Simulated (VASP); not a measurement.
# ZnS (zincblende type) (F-43m) in VASP: single point with r2SCAN

Aim: the single point of ZnS (zincblende type) with r2SCAN.

All numbers are computed with VASP 6.6.1; they aren't measurements. Logs are shortened: lines on timing, memory, paths and dates and some standing lists are left out, and cuts for length are marked.

## (1) The cell of the first run

Symmetry: F-43m, No. 216, cubic system. Conventional cell: a = 5.279 Å, b = 5.279 Å, c = 5.279 Å, α = 90.00°, β = 90.00°, γ = 90.00°. Within 3.0 Å of Zn (site symmetry -43m) lie 4 S at 2.29 Å. Within 3.0 Å of S (site symmetry -43m) lie 4 Zn at 2.29 Å.

## (2) Single point, r2SCAN (18.39 Å³/atom)

Input file POSCAR:

```
ZnS
1.0
    0.0000000000      2.6394473565      2.6394473565
    2.6394473565      0.0000000000      2.6394473565
    2.6394473565      2.6394473565      0.0000000000
Zn S
1 1
Direct
    0.0000000000      0.0000000000      0.0000000000
    0.2500000000      0.2500000000      0.2500000000
```

Input file INCAR.step1:

```
  ALGO = Normal
  EDIFF = 1E-5
  ENCUT = 550
  GGA = PE
  GGA_COMPAT = False
  ISMEAR = -1
  LASPH = True
  LCHARG = False
  LREAL = False
  LWAVE = True
  NBANDS = 16
  NELM = 120
  PREC = Accurate
  SIGMA = 0.05
```

Input file INCAR.step2:

```
  ALGO = Normal
  EDIFF = 1E-6
  ENCUT = 550
  GGA_COMPAT = False
  ISIF = 2
  ISMEAR = -1
  ISTART = 1
  LASPH = True
  LCHARG = True
  LELF = True
  LMIXTAU = True
  LREAL = False
  LVHAR = True
  LWAVE = False
  METAGGA = R2SCAN
  NBANDS = 16
  NELM = 120
  PREC = Accurate
  SIGMA = 0.05
```

Input file KPOINTS:

```
k-points
0
Gamma
  12 12 12
```

Potentials or basis: VASP PAW PBE potentials, release 64 (Zn, S).

Launch:

```
$ cat potpaw_PBE.64/Zn/POTCAR potpaw_PBE.64/S/POTCAR > POTCAR
$ cp INCAR.step1 INCAR
$ mpirun -np 1 vasp_std > vasp.out
$ cp INCAR.step2 INCAR
$ mpirun -np 1 vasp_std > vasp.out
```

OUTCAR:

```text
EDIFF = 1E-6
   ENCUT = 550
   ISIF = 2
   ISMEAR = -1
   ISTART = 1
   LASPH = True
   LREAL = False
   METAGGA = R2SCAN
   NELM = 120
   PREC = Accurate

 ion  position               nearest neighbor table
   1  0.000  0.000  0.000-   2 2.29   2 2.29   2 2.29   2 2.29
   2  0.250  0.250  0.250-   1 2.29   1 2.29   1 2.29   1 2.29

  LATTYP: Found a face centered cubic cell.
 ALAT       =     5.2788947130

  Lattice vectors:

 A1 = (   0.0000000000,   2.6394473565,   2.6394473565)
 A2 = (   2.6394473565,   0.0000000000,   2.6394473565)
 A3 = (   2.6394473565,   2.6394473565,   0.0000000000)

Analysis of symmetry for initial positions (statically):
=====================================================================
 Subroutine PRICEL returns:
 Original cell was already a primitive cell.

 Routine SETGRP: Setting up the symmetry group for a
 face centered cubic supercell.

 Subroutine GETGRP returns: Found 24 space group operations
 (whereof 24 operations were pure point group operations)
 out of a pool of 48 trial point group operations.

The static configuration has the point symmetry T_d .

Analysis of symmetry for dynamics (positions and initial velocities):
=====================================================================
 Subroutine PRICEL returns:
 Original cell was already a primitive cell.

 Routine SETGRP: Setting up the symmetry group for a
 face centered cubic supercell.

 Subroutine GETGRP returns: Found 24 space group operations
 (whereof 24 operations were pure point group operations)
 out of a pool of 48 trial point group operations.

The dynamic configuration has the point symmetry T_d .

 Subroutine INISYM returns: Found 24 space group operations
 (whereof 24 operations are pure point group operations),
 and found     1 'primitive' translations

----------------------------------------------------------------------------------------

                                     Primitive cell

  volume of cell :      36.7764

  direct lattice vectors                    reciprocal lattice vectors
     0.000000000  2.639447356  2.639447356    -0.189433594  0.189433594  0.189433594
     2.639447356  0.000000000  2.639447356     0.189433594 -0.189433594  0.189433594
     2.639447356  2.639447356  0.000000000     0.189433594  0.189433594 -0.189433594

  length of vectors
     3.732742249  3.732742249  3.732742249     0.328108610  0.328108610  0.328108610

  position of ions in fractional coordinates (direct lattice)
     0.000000000  0.000000000  0.000000000
     0.250000000  0.250000000  0.250000000

  ion indices of the primitive-cell ions
   primitive index   ion index
                 1           1
                 2           2

----------------------------------------------------------------------------------------

 KPOINTS: k-points

Automatic generation of k-mesh.
 Grid dimensions read from file:
 generate k-points for:   12   12   12

 Generating k-lattice:

  Cartesian coordinates                     Fractional coordinates (reciprocal lattice)
    -0.015786133  0.015786133  0.015786133     0.083333333  0.000000000  0.000000000
     0.015786133 -0.015786133  0.015786133     0.000000000  0.083333333  0.000000000
     0.015786133  0.015786133 -0.015786133     0.000000000  0.000000000  0.083333333

  Length of vectors
     0.027342384  0.027342384  0.027342384

  Shift w.r.t. Gamma in fractional coordinates (k-lattice)
     0.000000000  0.000000000  0.000000000

 Subroutine IBZKPT returns following result:
 ===========================================

 Found     72 irreducible k-points:

 Following reciprocal coordinates:
            Coordinates               Weight
  0.000000  0.000000  0.000000      1.000000
  0.083333  0.000000  0.000000      8.000000
  0.166667  0.000000  0.000000      8.000000
  0.250000  0.000000  0.000000      8.000000
  0.333333  0.000000  0.000000      8.000000
  0.416667  0.000000  0.000000      8.000000
[... 16 lines left out ...]
  0.500000  0.166667  0.000000     24.000000
 -0.416667  0.166667  0.000000     24.000000
 [... further k-points ...]
   k-points           NKPTS =     72   k-points in BZ     NKDIM =     72   number of bands    NBANDS=     16
   number of dos      NEDOS =    301   number of ions     NIONS =      2
   total plane-waves  NPLWV =  27000
   dimension x,y,z NGX =    30 NGY =   30 NGZ =   30
   dimension x,y,z NGXF=    60 NGYF=   60 NGZF=   60
   ions per type =               1   1
   NGX,Y,Z   is equivalent  to a cutoff of  13.36, 13.36, 13.36 a.u.
   NGXF,Y,Z  is equivalent  to a cutoff of  26.72, 26.72, 26.72 a.u.
 SYSTEM =  unknown system
   PREC   = accura    normal or accurate (medium, high low for compatibility)
   ISTART =      1    job   : 0-new  1-cont  2-samecut
   ICHARG =      0    charge: 1-file 2-atom 10-const
   ISPIN  =      1    spin polarized calculation?
   LNONCOLLINEAR =      F non collinear calculations
   LSORBIT =      F    spin-orbit coupling
   LASPH  =      T    aspherical Exc in radial PAW
   ENCUT  =  550.0 eV  40.42 Ry    6.36 a.u.   7.14  7.14  7.14*2*pi/ulx,y,z
   NELM   =    120;   NELMIN=  2; NELMDL=  0     # of ELM steps
   EDIFF  = 0.1E-05   stopping-criterion for ELM
   LREAL  =      F    real-space projection
   EDIFFG = 0.1E-04   stopping-criterion for IOM
   NSW    =      0    number of steps for IOM
   IBRION =     -1    ionic relax: 0-MD 1-quasi-New 2-CG
   NFREE  =      0    steps in history (QN), initial steepest desc. (CG)
   ISIF   =      2    stress and relaxation
   ISYM   =      2    0-nonsym 1-usesym 2-fastsym
   POTIM  = 0.5000    time-step for ionic-motion
   TEBEG  =    0.0;   TEEND  =   0.0 temperature during run
   PSTRESS=    0.0 pullay stress
   NELECT =      18.0000    total number of electrons
   NUPDOWN=      -1.0000    fix difference up-down
   EMIN   =  10.00;   EMAX   =-10.00  energy-range for DOS
   EFERMI =   0.00;   METHOD = LEGACY
   ISMEAR =    -1;   SIGMA  =   0.05  broadening in eV -4-tet -1-fermi 0-gaus
   EFERMI_NEDOS =   21; number of points for ismear=-14 and -15
   IALGO  =     38    algorithm
   IMIX   =      4    mixing-type and parameters
     AMIX     =   0.40;   BMIX     =  1.00
     AMIX_MAG =   1.60;   BMIX_MAG =  1.00
  volume/ion in A,a.u.               =      18.39       124.09
  Fermi-wavevector in a.u.,A,eV,Ry     =   1.290157  2.438044 22.646977  1.664506
  Thomas-Fermi vector in A             =   2.422006
   LORBIT       =      0    0 simple, 1 ext, 2 COOP (PROOUT), +10 PAW based schemes
   METAGGA = R2SCAN    functional components
   LHFCALC =     F    Hartree Fock is set to
   AEXX    =    0.0000 exact exchange contribution
   IVDW    =     0    specifies the selected vdW correction
   LEPSILON=     F    determine dielectric tensor
   LRPA    =     F    only Hartree local field effects (RPA)
 non-spin polarized calculation
  energy-cutoff  :      550.00
  volume of cell :       36.78
 maximum number of plane-waves:      1090
 NGX is ok and might be reduce to    30

 number of electron      17.9999984 magnetization

 Free energy of the ion-electron system (eV)
  ---------------------------------------------------
  ext. energy  EPLUGINS =         0.00000000
  ---------------------------------------------------
  free energy    TOTEN  =       -18.82801827 eV

  energy without entropy =      -18.82801827  energy(sigma->0) =      -18.82801827

 E-fermi :   3.4506     XC(G=0): -10.6455

 val. band max:        2.5207479587   @ k =   0.0000   0.0000   0.0000
 cond. band min:       5.5303219436   @ k =   0.0000   0.0000   0.0000
 fundamental gap:      3.0095739848
 Fermi energy:         3.4506106320

 k-point     1 :       0.0000    0.0000    0.0000
  band No.  band energies     occupation
      1     -11.6891      2.00000
      2      -4.2912      2.00000
      3      -4.2912      2.00000
      4      -4.2912      2.00000
      5      -3.6498      2.00000
      6      -3.6498      2.00000
[... 8 lines left out ...]
     15      14.8976      0.00000
     16      15.5004      0.00000

 k-point     2 :       0.0833    0.0000    0.0000
  band No.  band energies     occupation
      1     -11.6283      2.00000
      2      -4.2935      2.00000
      3      -4.2794      2.00000
      4      -4.2794      2.00000
      5      -3.6509      2.00000
      6      -3.6509      2.00000
[... 8 lines left out ...]
     15      14.5358      0.00000
     16      15.9522      0.00000

 k-point     3 :       0.1667    0.0000    0.0000
  band No.  band energies     occupation
      1     -11.4554      2.00000
      2      -4.2907      2.00000
      3      -4.2481      2.00000
      4      -4.2481      2.00000
      5      -3.6522      2.00000
      6      -3.6522      2.00000
[... 8 lines left out ...]
     15      14.0525      0.00000
     16      16.1564      0.00000

 k-point     4 :       0.2500    0.0000    0.0000
  band No.  band energies     occupation
      1     -11.2008      2.00000
      2      -4.2545      2.00000
      3      -4.2088      2.00000
      4      -4.2088      2.00000
      5      -3.6482      2.00000
      6      -3.6482      2.00000
[... 8 lines left out ...]
     15      14.0737      0.00000
     16      15.5527      0.00000
[... 324 lines left out ...]
 k-point    22 :       0.4167    0.1667    0.0000
  band No.  band energies     occupation
      1     -10.6913      2.00000
      2      -4.2143      2.00000
      3      -4.0929      2.00000
      4      -4.0157      2.00000
      5      -3.6282      2.00000
      6      -3.6009      2.00000
[... 8 lines left out ...]
     15      16.6179      0.00000
     16      17.2761      0.00000

 k-point    23 :       0.5000    0.1667    0.0000
  band No.  band energies     occupation
      1     -10.5255      2.00000
      2      -4.1640      2.00000
      3      -4.0820      2.00000
      4      -3.8201      2.00000
      5      -3.6070      2.00000
      6      -3.4972      2.00000
[... 8 lines left out ...]
     15      16.8083      0.00000
     16      17.6501      0.00000

 k-point    24 :      -0.4167    0.1667    0.0000
  band No.  band energies     occupation
      1     -10.5024      2.00000
      2      -4.1479      2.00000
      3      -4.0884      2.00000
      4      -3.7308      2.00000
      5      -3.6277      2.00000
      6      -3.4463      2.00000
[... 8 lines left out ...]
     15      15.6786      0.00000
     16      17.4224      0.00000

 [... further k-points ...]

------------------------ aborting loop because EDIFF is reached ----------------------------------------

  FORCE on cell =-STRESS in cart. coord.  units (eV):
  Direction    XX          YY          ZZ          XY          YZ          ZX
  --------------------------------------------------------------------------------------
  -------------------------------------------------------------------------------------
  Total        1.2792011      1.2792011      1.2792011     -0.0000000     -0.0000000      0.0000000
  in kB       55.7288893     55.7288893     55.7288893     -0.0000000     -0.0000000      0.0000000
  external PRESSURE =      55.7288893 kB  Pullay stress =       0.0000000 kB

 VOLUME and BASIS-vectors are now :
 -----------------------------------------------------------------------------
  energy-cutoff  :      550.00
  volume of cell :       36.78
      direct lattice vectors                 reciprocal lattice vectors
     0.000000000  2.639447356  2.639447356    -0.189433594  0.189433594  0.189433594
     2.639447356  0.000000000  2.639447356     0.189433594 -0.189433594  0.189433594
     2.639447356  2.639447356  0.000000000     0.189433594  0.189433594 -0.189433594

 POSITION                                       TOTAL-FORCE (eV/Angst)
 -----------------------------------------------------------------------------------
      0.00000      0.00000      0.00000        -0.000000     -0.000000     -0.000000
      1.31972      1.31972      1.31972         0.000000      0.000000      0.000000
 -----------------------------------------------------------------------------------
    total drift:                               -0.000001     -0.000001     -0.000001

  FREE ENERGIE OF THE ION-ELECTRON SYSTEM (eV)
  ---------------------------------------------------
  free  energy   TOTEN  =       -18.8280182714 eV

  energy  without entropy=      -18.8280182713  energy(sigma->0) =      -18.82801827
```

Wall time 2.6 min (1 thread of Intel Xeon 8481C, shared host); peak memory 0.2 GiB.

What came out:

| Quantity | Value |
| --- | --- |
| Free energy | -18.8280 eV |
| Pressure | 5.6 GPa |
| Band gap on the k mesh | 3.01 eV |

Levels at points of the mesh, in eV from the valence-band top:
```
           k point  band 5  band 6  band 7  band 8  band 9  band 10  band 11  band 12  band 13  band 14
(0.00, 0.00, 0.00)   -6.17   -6.17    0.00    0.00    0.00     3.01     6.84     6.84     6.84    12.38
(0.50, 0.00, 0.00)   -6.13   -5.99   -5.86   -1.00   -1.00     3.95     7.34     7.34     9.68    13.26
(0.50, 0.50, 0.00)   -6.08   -5.93   -4.90   -2.56   -2.56     3.56     4.45    12.34    13.32    13.32
```

Caveat: the cell stands under pressure; the PAW data sets were made with another functional, which shifts forces and pressure a little. A k mesh can miss the band edges.
